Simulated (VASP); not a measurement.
# MnAl5 (P4/mmm) in VASP: notebook

The runs below take MnAl5 through single point, with PBE.

Program: VASP 6.6.1. These are calculated values, not measurements. Logs are shortened: lines on timing, memory, paths and dates and some standing lists are left out, and cuts for length are marked.

### Step 1. The cell of the first run

Symmetry: P4/mmm, No. 123, tetragonal system. Conventional cell: a = 4.818 Å, b = 4.818 Å, c = 2.731 Å, α = 90.00°, β = 90.00°, γ = 90.00°. Mn (site symmetry 4/mmm) has 8 Al at 1.83 Å within 2.4 Å. Within 2.5 Å of Al (site symmetry m2m) lie 4 Al at 1.72 to 2.44 Å and 2 Mn at 1.83 Å. Al (site symmetry 4/mmm) has 18 Al at 2.73 to 3.01 Å and 4 Mn at 3.41 Å within 3.6 Å.

The cell was generated, and may not be a known phase.

### Step 2. Single point, PBE, collinear spin, ferromagnetic start

File INCAR:

```
SYSTEM = MnAl5
PREC = Accurate
ENCUT = 680
EDIFF = 1E-6
ISMEAR = 0
SIGMA = 0.1
LREAL = .FALSE.
LASPH = .TRUE.
NELM = 200
ALGO = Normal
ISIF = 2
LWAVE = .FALSE.
LCHARG = .TRUE.
ISPIN = 2
MAGMOM = 4 0 0 0 0 0
LORBIT = 11
LMAXMIX = 4
GGA = PE
LELF = .TRUE.
LVHAR = .TRUE.
NBANDS = 28
GGA_COMPAT = .FALSE.
```

File KPOINTS:

```
regular mesh
0
G
  4 4 6
  0 0 0
```

File POSCAR:

```
MnAl5
1.0
    4.8184658800      0.0000000000      0.0000000000
    0.0000000000      4.8184658800      0.0000000000
    0.0000000000      0.0000000000      2.7309690800
Mn Al
1 5
Direct
    0.5000000000      0.5000000000      0.5000000000
    0.7528180500      0.5000000000      0.0000000000
    0.2471819500      0.5000000000      0.0000000000
    0.5000000000      0.2471819500      0.0000000000
    0.5000000000      0.7528180500      0.0000000000
    0.0000000000      0.0000000000      0.5000000000
```

Potentials or basis: VASP PAW PBE potentials, release 64 (Mn_sv, Al).

On the command line:

```
> cat potpaw_PBE.64/Mn_sv/POTCAR potpaw_PBE.64/Al/POTCAR > POTCAR
> mpirun -np 1 vasp_std > vasp.out
```

OUTCAR:

```text
SYSTEM = MnAl5
   PREC = Accurate
   ENCUT = 680
   EDIFF = 1E-6
   ISMEAR = 0
   LREAL = .FALSE.
   LASPH = .TRUE.
   NELM = 200
   ISIF = 2
   ISPIN = 2
   LORBIT = 11
   GGA = PE

 ion  position               nearest neighbor table
   1  0.500  0.500  0.500-   2 1.83   3 1.83   4 1.83   5 1.83   2 1.83   3 1.83   4 1.83   5 1.83

   2  0.753  0.500  0.000-   4 1.72   5 1.72   1 1.83   1 1.83   3 2.38   3 2.44   6 3.01   6 3.01
                             6 3.01   6 3.01   4 3.23   5 3.23   4 3.23   5 3.23
   3  0.247  0.500  0.000-   4 1.72   5 1.72   1 1.83   1 1.83   2 2.38   2 2.44   6 3.01   6 3.01
                             6 3.01   6 3.01   5 3.23   4 3.23   5 3.23   4 3.23
   4  0.500  0.247  0.000-   2 1.72   3 1.72   1 1.83   1 1.83   5 2.38   5 2.44   6 3.01   6 3.01
                             6 3.01   6 3.01   3 3.23   2 3.23   3 3.23   2 3.23
   5  0.500  0.753  0.000-   2 1.72   3 1.72   1 1.83   1 1.83   4 2.38   4 2.44   6 3.01   6 3.01
                             6 3.01   6 3.01   2 3.23   3 3.23   2 3.23   3 3.23
   6  0.000  0.000  0.500-   2 3.01   3 3.01   4 3.01   5 3.01   2 3.01   3 3.01   4 3.01   5 3.01
                             2 3.01   3 3.01   2 3.01   3 3.01   4 3.01   5 3.01   4 3.01   5 3.01

  LATTYP: Found a simple tetragonal cell.
 ALAT       =     4.8184658800
 C/A-ratio  =     0.5667714887

  Lattice vectors:

 A1 = (   4.8184658800,   0.0000000000,   0.0000000000)
 A2 = (   0.0000000000,   4.8184658800,   0.0000000000)
 A3 = (   0.0000000000,   0.0000000000,   2.7309690800)

Analysis of symmetry for initial positions (statically):
=====================================================================
 Subroutine PRICEL returns:
 Original cell was already a primitive cell.

 Routine SETGRP: Setting up the symmetry group for a
 simple tetragonal supercell.

 Subroutine GETGRP returns: Found 16 space group operations
 (whereof 16 operations were pure point group operations)
 out of a pool of 16 trial point group operations.

The static configuration has the point symmetry D_4h.

Analysis of symmetry for dynamics (positions and initial velocities):
=====================================================================
 Subroutine PRICEL returns:
 Original cell was already a primitive cell.

 Routine SETGRP: Setting up the symmetry group for a
 simple tetragonal supercell.

 Subroutine GETGRP returns: Found 16 space group operations
 (whereof 16 operations were pure point group operations)
 out of a pool of 16 trial point group operations.

The dynamic configuration has the point symmetry D_4h.

Analysis of structural, dynamic, and magnetic symmetry:
[... 157 lines left out ...]
 number of electron      29.9999979 magnetization      -0.0022309

 number of electron      29.9999979 magnetization       0.0000017

 Free energy of the ion-electron system (eV)
  ---------------------------------------------------
  ext. energy  EPLUGINS =         0.00000000
  ---------------------------------------------------
  free energy    TOTEN  =        11.12517914 eV

  energy without entropy =       11.13707664  energy(sigma->0) =       11.13112789

 E-fermi :  13.1660     XC(G=0): -11.9188

 val. band max:       13.0975587029   @ k =   0.5000   0.5000   0.3333
 cond. band min:      13.1922256750   @ k =   0.5000   0.2500   0.0000
 fundamental gap:      0.0946669721
 Fermi energy:        13.1659996276

 spin component 1

 k-point     1 :       0.0000    0.0000    0.0000
  band No.  band energies     occupation
      1     -65.4397      1.00000
      2     -35.4729      1.00000
      3     -34.2990      1.00000
      4     -34.2990      1.00000
      5      -0.1677      1.00000
      6       3.3601      1.00000
[... 709 lines left out ...]
     26      21.0279      0.00000
     27      22.1539      0.00000
 Fermi energy:        13.1659996276

 spin component 2

 k-point     1 :       0.0000    0.0000    0.0000
  band No.  band energies     occupation
      1     -65.4397      1.00000
      2     -35.4729      1.00000
      3     -34.2990      1.00000
      4     -34.2990      1.00000
      5      -0.1676      1.00000
      6       3.3601      1.00000
[... 709 lines left out ...]
     26      21.0278      0.00000
     27      22.1539      0.00000
 [bands above 27 left out]

------------------------ aborting loop because EDIFF is reached ----------------------------------------

  FORCE on cell =-STRESS in cart. coord.  units (eV):
  Direction    XX          YY          ZZ          XY          YZ          ZX
  --------------------------------------------------------------------------------------
  -------------------------------------------------------------------------------------
  Total       97.2597947     97.2597947     72.8800718      0.0000000     -0.0000000      0.0000000
  in kB     2457.5907939   2457.5907939   1841.5563599      0.0000000     -0.0000000      0.0000000
  external PRESSURE =    2252.2459826 kB  Pullay stress =       0.0000000 kB

 VOLUME and BASIS-vectors are now :
 -----------------------------------------------------------------------------
  energy-cutoff  :      680.00
  volume of cell :       63.41
      direct lattice vectors                 reciprocal lattice vectors
     4.818465880  0.000000000  0.000000000     0.207534934  0.000000000  0.000000000
     0.000000000  4.818465880  0.000000000     0.000000000  0.207534934  0.000000000
     0.000000000  0.000000000  2.730969080     0.000000000  0.000000000  0.366170385

 POSITION                                       TOTAL-FORCE (eV/Angst)
 -----------------------------------------------------------------------------------
      2.40923      2.40923      1.36548         0.000000      0.000000     -0.000000
      3.62743      2.40923      0.00000        35.836037      0.000000     -0.000000
      1.19104      2.40923      0.00000       -35.836037      0.000000      0.000000
      2.40923      1.19104      0.00000         0.000000    -35.836037     -0.000000
      2.40923      3.62743      0.00000        -0.000000     35.836037      0.000000
      0.00000      0.00000      1.36548         0.000000      0.000000     -0.000000
 -----------------------------------------------------------------------------------
    total drift:                                0.000000     -0.000000     -0.000000

  FREE ENERGIE OF THE ION-ELECTRON SYSTEM (eV)
  ---------------------------------------------------
  free  energy   TOTEN  =        11.1251791353 eV

  energy  without entropy=       11.1370766353  energy(sigma->0) =       11.13112789

 total charge

# of ion       s       p       d       tot
------------------------------------------
    1        2.474   6.176   6.382  15.032
    2        0.661   0.788   0.000   1.450
    3        0.661   0.788   0.000   1.450
    4        0.661   0.788   0.000   1.450
    5        0.661   0.788   0.000   1.450
    6        0.423   0.285   0.000   0.708
--------------------------------------------------
tot          5.543   9.614   6.382  21.539

 magnetization (x)

# of ion       s       p       d       tot
------------------------------------------
    1        0.000  -0.000  -0.000  -0.000
    2        0.000  -0.000   0.000  -0.000
    3        0.000  -0.000   0.000  -0.000
    4        0.000  -0.000   0.000  -0.000
    5        0.000  -0.000   0.000  -0.000
    6       -0.000   0.000   0.000  -0.000
--------------------------------------------------
tot          0.000  -0.000  -0.000  -0.000
```

OSZICAR:

```text
N       E                     dE             d eps       ncg     rms          rms(c)
DAV:   1     0.411713994537E+03    0.41171E+03   -0.17106E+04  2904   0.251E+03
DAV:   2     0.333255196336E+02   -0.37839E+03   -0.34495E+03  2852   0.476E+02
DAV:   3     0.565452177174E+01   -0.27671E+02   -0.26743E+02  3984   0.134E+02
DAV:   4     0.171816882600E+01   -0.39364E+01   -0.38656E+01  4692   0.330E+01
DAV:   5     0.163433509504E+01   -0.83834E-01   -0.83747E-01  3648   0.494E+00    0.515E+01
DAV:   6     0.434644677046E+01    0.27121E+01   -0.66523E+01  4420   0.127E+02    0.644E+01
DAV:   7     0.108515480951E+02    0.65051E+01   -0.22166E+01  4188   0.836E+01    0.108E+01
DAV:   8     0.110812220304E+02    0.22967E+00   -0.31108E+00  4564   0.193E+01    0.117E+01
DAV:   9     0.111226181139E+02    0.41396E-01   -0.22872E-01  4388   0.740E+00    0.310E+00
DAV:  10     0.111230320684E+02    0.41395E-03   -0.82806E-02  4884   0.413E+00    0.187E+00
DAV:  11     0.111251878225E+02    0.21558E-02   -0.30672E-02  4916   0.226E+00    0.717E-01
DAV:  12     0.111249322133E+02   -0.25561E-03   -0.16596E-03  4044   0.383E-01    0.359E-01
DAV:  13     0.111250845390E+02    0.15233E-03   -0.51661E-04  4472   0.262E-01    0.277E-01
DAV:  14     0.111251718634E+02    0.87324E-04   -0.17271E-04  4464   0.221E-01    0.468E-02
DAV:  15     0.111251771390E+02    0.52756E-05   -0.21195E-05  4748   0.407E-02    0.171E-02
DAV:  16     0.111251785289E+02    0.13899E-05   -0.16267E-06  3136   0.916E-03    0.995E-03
DAV:  17     0.111251791353E+02    0.60639E-06   -0.37754E-07  1888   0.653E-03
   1 F= 0.11125179E+02 E0= 0.11131128E+02  d E =-.118975E-01  mag=    -0.0000
```

Run time: 2.2 min. Hardware: 1 thread of Intel Xeon Platinum 8275CL at 3.00GHz (Skylake/Cascade Lake), shared host; peak memory 0.28 GiB.

Results:

```
Free energy                                           : 11.1252 eV
Pressure                                              : 225.2 GPa
Largest force                                         : 35.836 eV/Å
Band gap on the k mesh                                : zero (filled and empty bands overlap)
Net moment                                            : 0.00 μB per cell
Valence electrons inside the program's atomic spheres : Mn 15.03; Al 1.45, 0.71 (each value once)
```

Forces on the atoms (eV/Å):
```
Mn    0.000   0.000   0.000
Al   35.836   0.000   0.000
Al  -35.836   0.000   0.000
Al    0.000 -35.836   0.000
Al    0.000  35.836   0.000
Al    0.000   0.000   0.000
```

Caveat: the k points lie up to 0.38 Å⁻¹ apart, too coarse for converged energies and pressures of a metal; atoms lie so close that the PAW spheres overlap strongly, which falsifies energies and pressures; the moments typed at the start vanished in this run; forces of over 1 eV/Å act on the atoms, so gaps and moduli don't describe the material at rest.

### Step 3. Single point, PBE, collinear spin, ferromagnetic start

This run uses another cell than the first one, of 19.70 Å³/atom.

File INCAR:

```
SYSTEM = MnAl5
PREC = Accurate ; ENCUT = 520
EDIFF = 1E-6 ; ISMEAR = 0
SIGMA = 0.1 ; LREAL = .FALSE.
LASPH = .TRUE. ; NELM = 150
ALGO = Normal ; ISIF = 2
LWAVE = .FALSE. ; LCHARG = .FALSE.
ISPIN = 2 ; MAGMOM = -1.47 0 0 0 0 0
LORBIT = 11 ; LMAXMIX = 4
GGA = PE ; NBANDS = 27
```

File KPOINTS:

```
regular mesh
0
G
  6 6 14
  0 0 0
```

File POSCAR:

```
MnAl5
1.0
    6.5648882252      0.0000000000      0.0000000000
    0.0000000000      6.5648882252      0.0000000000
    0.0000000000      0.0000000000      2.7424598960
Mn Al
1 5
Direct
    0.5000000000      0.5000000000      0.5000000000
    0.8083265415      0.5000000000      0.0000000000
    0.1916734585      0.5000000000      0.0000000000
    0.5000000000      0.1916734585      0.0000000000
    0.5000000000      0.8083265415      0.0000000000
    0.0000000000      0.0000000000      0.5000000000
```

Potentials or basis: VASP PAW PBE potentials, release 64 (Mn_pv, Al).

On the command line:

```
> cat potpaw_PBE.64/Mn_pv/POTCAR potpaw_PBE.64/Al/POTCAR > POTCAR
> mpirun -np 1 vasp_std > vasp.out
```

Run time: 8.1 min. Hardware: 1 thread of Intel Xeon 8259CL, shared host; peak memory 0.51 GiB.

The run converged. Its results:

| Quantity | Value |
| --- | --- |
| Free energy | -26.6764 eV |
| Pressure | -0.1 GPa |
| Largest force | 0.004 eV/Å |
| Net moment | -1.28 μB per cell |
| Site moments | Mn -1.39; Al +0.02, -0.00 (each value once) μB |
| Valence electrons inside the program's atomic spheres | Mn 12.02; Al 0.81, 0.72 (each value once) |

Forces in eV/Å, atoms in the order of the input:
```
Mn   0.000  0.000  0.000
Al  -0.004  0.000  0.000
Al   0.004  0.000  0.000
Al   0.000  0.004  0.000
Al   0.000 -0.004  0.000
Al   0.000  0.000  0.000
```

Levels at points of the mesh, in eV from the Fermi level:
Spin up:
```tsv
k point	band 10	band 11	band 12	band 13	band 14	band 15	band 16	band 17	band 18	band 19
(0.00, 0.00, 0.00)	-2.53	-1.55	-1.55	-0.98	-0.94	0.91	0.91	1.83	3.66	3.66
(0.50, 0.00, 0.00)	-2.51	-1.93	-1.04	-0.32	0.57	0.90	0.91	1.58	2.76	2.86
(0.50, 0.50, 0.00)	-2.04	-1.66	-1.66	0.23	0.23	0.90	0.90	0.98	1.47	2.00
(0.00, 0.00, 0.50)	-1.64	-0.81	-0.81	-0.73	-0.03	0.36	0.79	1.63	1.63	1.68
(0.50, 0.00, 0.50)	-1.66	-1.13	-0.67	-0.42	-0.31	-0.16	0.82	0.97	2.51	2.57
(0.50, 0.50, 0.50)	-2.00	-1.49	-1.31	-1.00	-1.00	0.24	2.26	2.38	4.02	4.02
```
Spin down:
| k point | band 12 | band 13 | band 14 | band 15 | band 16 | band 17 | band 18 | band 19 |
| --- | --- | --- | --- | --- | --- | --- | --- | --- |
| (0.00, 0.00, 0.00) | -1.57 | -1.57 | -1.48 | -0.73 | -0.73 | 1.02 | 3.68 | 3.68 |
| (0.50, 0.00, 0.00) | -1.63 | -1.04 | -0.73 | -0.73 | 0.37 | 1.57 | 2.58 | 2.82 |
| (0.50, 0.50, 0.00) | -1.66 | -0.73 | -0.73 | 0.21 | 0.21 | 0.79 | 0.99 | 1.47 |
| (0.00, 0.00, 0.50) | -0.89 | -0.83 | -0.83 | 0.29 | 0.35 | 1.16 | 1.24 | 1.24 |
| (0.50, 0.00, 0.50) | -1.15 | -0.70 | -0.56 | -0.34 | 0.34 | 1.04 | 1.94 | 2.16 |
| (0.50, 0.50, 0.50) | -1.70 | -1.53 | -1.53 | -0.74 | 1.50 | 2.49 | 3.74 | 3.76 |

The gap in the log of VASP goes by the Fermi energy; the results here count the filled bands.